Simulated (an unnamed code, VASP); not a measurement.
Two plane-wave programs on Hf

The input INCAR:

```
SYSTEM = Hf
PREC = Accurate ; ENCUT = 520
EDIFF = 1E-6 ; ISMEAR = 1
SIGMA = 0.1 ; LREAL = .False.
LASPH = .True. ; NELM = 100
ALGO = Normal ; ISIF = 2
LWAVE = .False. ; LCHARG = .False.
GGA = CA ; NBANDS = 17
```

KPOINTS

```
regular mesh
0
Gamma
  12 12 7
  0 0 0
```

The input POSCAR:

```
Hf
1.0
    3.1183974891      0.0000000000      0.0000000000
   -1.5591987445      2.7006114446      0.0000000000
    0.0000000000      0.0000000000      4.9475473504
Hf
2
Direct
    0.3333333333      0.6666666667      0.2500000000
    0.6666666667      0.3333333333      0.7500000000
```

Input for the unnamed code:

```yaml
crystal:
  lattice:
    - [3.1183974891, 0.0, 0.0]
    - [-1.5591987445, 2.7006114446, 0.0]
    - [0.0, 0.0, 4.9475473504]
  atoms:
    - { symbol: Hf, position: [0.3333333333, 0.6666666667, 0.25] }
    - { symbol: Hf, position: [0.6666666667, 0.3333333333, 0.75] }
hamiltonian:
  xc: lda
  pseudopotentials:
    kind: paw
    paw:
      Hf: "pseudopotentials/Hf.paw"
basis:
  ecutwfc: 420
  fft_grid_basis: typed
kpoints:
  mp_grid: { grid: [12, 12, 7], shift: [0, 0, 0] }
magnetization:
  spin_polarized: false
scf:
  occupations: { method: methfessel_paxton, width: 0.1 }
  lower_state_search: "off"
output:
  stress: true
```

Alike in both runs: task single point; functional LDA; k mesh 12 × 12 × 7; occupations methfessel-paxton of order 1, width 0.1 eV; no spin polarisation.

|  | VASP | unnamed code |
| --- | --- | --- |
| version | VASP 6.6.1 | unnamed code |
| potentials or method | VASP PAW LDA potentials, release 64 (Hf_pv), cutoff 520 eV | plane waves (420 eV) with PAW, scalar-relativistic |
| valence electrons in the cell | 20 | 52 |

```csv
,VASP,unnamed code,unnamed code less VASP
pressure (GPa),0.1,0.0,-0.08
"traceless stress, the component that is largest in VASP (GPa)",-0.24,-0.20,+0.032
```

LDA's correlation is that of Perdew and Zunger in VASP and of Perdew and Wang (1992) in the unnamed code. VASP's potentials hold 20 valence electrons a cell and the unnamed code's 52, so a difference there can come from the potentials and not from the codes.

Neither program's run includes spin-orbit coupling.

Time and hardware:

- unnamed code: 1.8 s of wall time on 2 threads of an Arm Neoverse V2, started by `dft run input.yaml --threads 2 --pin off --max-ram 5120MiB --backend cpu --events-out ev --progress --plain --runs-dir out`.

Each run was timed once on a host shared with other jobs, which can slow it. A run may also have computed things that aren't shown. The unnamed code was a development build. These times show the scale of the cost.
